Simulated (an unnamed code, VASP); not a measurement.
**Two plane-wave programs on GaSb2**

```
Ga Sb
1.0
     3.43625    0.00000    0.00000
    -1.71812    2.97588    0.00000
     0.00000    0.00000   23.91887
Ga Sb
2 4
Direct
  0.00000 0.00000 0.00000
  0.00000 0.00000 0.50000
  0.33333 0.66667 0.91174
  0.33333 0.66667 0.58826
  0.66667 0.33333 0.08826
  0.66667 0.33333 0.41174
```

Change from the starting cell: species swapped into the VS2 type (P6_3/mmc, No. 194).

Alike in both runs: functional PBE; k mesh 12 × 12 × 2; occupations gaussian, width 0.1 eV; no spin polarisation.

The unnamed code relaxed the structure, and its values are those at the end. VASP's run is a single point on that final structure, the one shown.

|  | VASP | unnamed code |
| --- | --- | --- |
| version | VASP 6.6.1 | unnamed code |
| potentials or method | VASP PAW PBE potentials, release 64 (Ga_d, Sb) | scalar-relativistic, plane waves, PAW |
| plane-wave cutoff (eV) | 520 | 420 |
| valence electrons in the cell | 46 | 86 |

```tsv
	VASP	unnamed code	unnamed code less VASP
gap on the k mesh at the Fermi level (eV)	none	none	-
rms of the force components (eV/Å)	0.010	0.003	-0.0071
```

A gap of «none» marks a metal or a gap that the smearing closes. VASP's potentials hold 46 valence electrons a cell and the unnamed code's 86, so a difference there can come from the potentials and not from the codes.

Neither program's run includes spin-orbit coupling.

Run times:

|  | unnamed code | VASP |
| --- | --- | --- |
| wall time | 50 s | not given |
| run on | 1 thread | 1 core |
| processor | AMD EPYC 9R45 (Zen 5) | AMD EPYC 9R45 (Zen 5) |
| launch command | `dft run input.yaml --threads 1 --pin off --max-ram 2560MiB --backend cpu --events-out ev --progress --plain --runs-dir out` | `mpirun -np 1 vasp_std > vasp.out` |

Each time is that of a single run on a shared host, so it is rough. The unnamed code's time covers its whole relaxation, of 5 steps. The unnamed code was a development build. These times show the scale of the cost.
